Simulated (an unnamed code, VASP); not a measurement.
**EuRe3: VASP beside the unnamed code**

```
Eu Re
1.0
     4.05991    0.00000    0.00000
     0.00000    4.05991    0.00000
     0.00000    0.00000    4.05991
Eu Re
1 3
Cartesian
  0.0000 0.0000 0.0000
  0.0000 2.0300 2.0300
  2.0300 2.0300 0.0000
  2.0300 0.0000 2.0300
```

Alike in both runs: task single point; functional PBEsol; k mesh 8 × 8 × 8; occupations gaussian, width 0.05 eV; collinear spin.

```csv
,VASP,unnamed code
version,VASP 6.6.1,unnamed code
potentials or method,"VASP PAW PBE potentials, release 64 (Eu, Re)","scalar-relativistic, plane waves, PAW"
plane-wave cutoff (eV),520,420
valence electrons in the cell,38,62
```

The unnamed code gave:

```
pressure (GPa)                                                : 0.7
net moment per atom (μB)                                      : 1.49
size of the moment on the site where the two differ most (μB) : 6.16
```

Q: Which values does VASP return?

A: Pressure (GPa): 1.1; net moment per atom (μB): 1.49; size of the moment on the site where the two differ most (μB): 6.11.

VASP's potentials were made for PBE, not for PBEsol. Site moments also hang on the region over which each program counts them. With one functional, cell and mesh, what is left measures potentials, basis and numerics. VASP's potentials hold 38 valence electrons a cell and the unnamed code's 62, so a difference there can come from the potentials and not from the codes.

Spin-orbit coupling is off throughout.
